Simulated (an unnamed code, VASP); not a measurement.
## One calculation of TaAl5, two programs

The input INCAR:

```
SYSTEM = TaAl5
  PREC = Accurate
  ENCUT = 600
  EDIFF = 1E-6
  ISMEAR = 0
  SIGMA = 0.1
  LREAL = .False.
  LASPH = .True.
  NELM = 100
  ALGO = Fast
  ISIF = 3
  LWAVE = .False.
  LCHARG = .False.
  GGA = PE
  IBRION = 2
  NSW = 90
  EDIFFG = -0.04
```

The input KPOINTS:

```
regular mesh
0
Gamma
  4 4 4
  0 0 0
```

POSCAR

```
TaAl5
1.0
    4.5485397800      0.0000000000      0.0000000000
    0.0000000000      4.5485397800      0.0000000000
    0.0000000000      0.0000000000      5.2514212700
Ta Al
1 5
Direct
    0.0000000000      0.0000000000      0.5000000000
    0.7009663800      0.7009663800      0.5000000000
    0.2990336200      0.2990336200      0.5000000000
    0.2990336200      0.7009663800      0.5000000000
    0.7009663800      0.2990336200      0.5000000000
    0.0000000000      0.0000000000      0.0000000000
```

Input for the unnamed code:

```yaml
crystal:
  lattice:
    - [4.54853978, 0.0, 0.0]
    - [0.0, 4.54853978, 0.0]
    - [0.0, 0.0, 5.25142127]
  atoms:
    - { symbol: Ta, position: [0.0, 0.0, 0.5] }
    - { symbol: Al, position: [0.70096638, 0.70096638, 0.5] }
    - { symbol: Al, position: [0.29903362, 0.29903362, 0.5] }
    - { symbol: Al, position: [0.29903362, 0.70096638, 0.5] }
    - { symbol: Al, position: [0.70096638, 0.29903362, 0.5] }
    - { symbol: Al, position: [0.0, 0.0, 0.0] }
basis:
  ecutwfc: 420
kpoints:
  mp_grid: { grid: [4, 4, 4] }
hamiltonian:
  xc: pbe
scf:
  occupations: { method: gaussian, width: 0.1 }
  lower_state_search: "off"
output:
  forces: true
  stress: true
  eigenvalues: true
relax:
  adjacent_minimum: "off"
  f_tol: 0.04
  max_steps: 70
  cell: { stress_tol: 0.4 }
```

Alike in both runs: task relaxation of cell and atoms; functional PBE; k mesh 4 × 4 × 4; occupations gaussian, width 0.1 eV; no spin polarisation.

|  | VASP | unnamed code |
| --- | --- | --- |
| version | VASP 6.6.1 | unnamed code |
| potentials or method | VASP PAW PBE potentials, release 64 (Ta_pv, Al), cutoff 600 eV | scalar-relativistic, plane waves, PAW |
| valence electrons in the cell | 26 | 28 |

```csv
,VASP,unnamed code,unnamed code less VASP
"gap on the k mesh at the Fermi level, each at its own relaxed structure (eV)",none,none,-
relaxed volume (Å³/atom),34.38,34.46,+0.080
relaxed cell length with the largest relative difference (Å),6.317,6.323,+0.0061
```

A gap of «none» marks a metal or a gap that the smearing closes. VASP's potentials hold 26 valence electrons a cell and the unnamed code's 28, so a difference there can come from the potentials and not from the codes.

Neither program's run includes spin-orbit coupling. Noted on VASP's run: the volume moved by over 15 %.

How long it took:

- unnamed code: 94 s of wall time on 1 thread of an Intel Xeon at 2.5 GHz (Skylake/Cascade Lake), started by `dft run input.yaml --threads 1 --pin off --max-ram 2560MiB --backend cpu --events-out ev --progress --plain --runs-dir out`.

Each time is that of a single run on a host shared with other jobs, which can slow it. The unnamed code's time covers its whole relaxation, of 13 steps. The unnamed code was a development build.
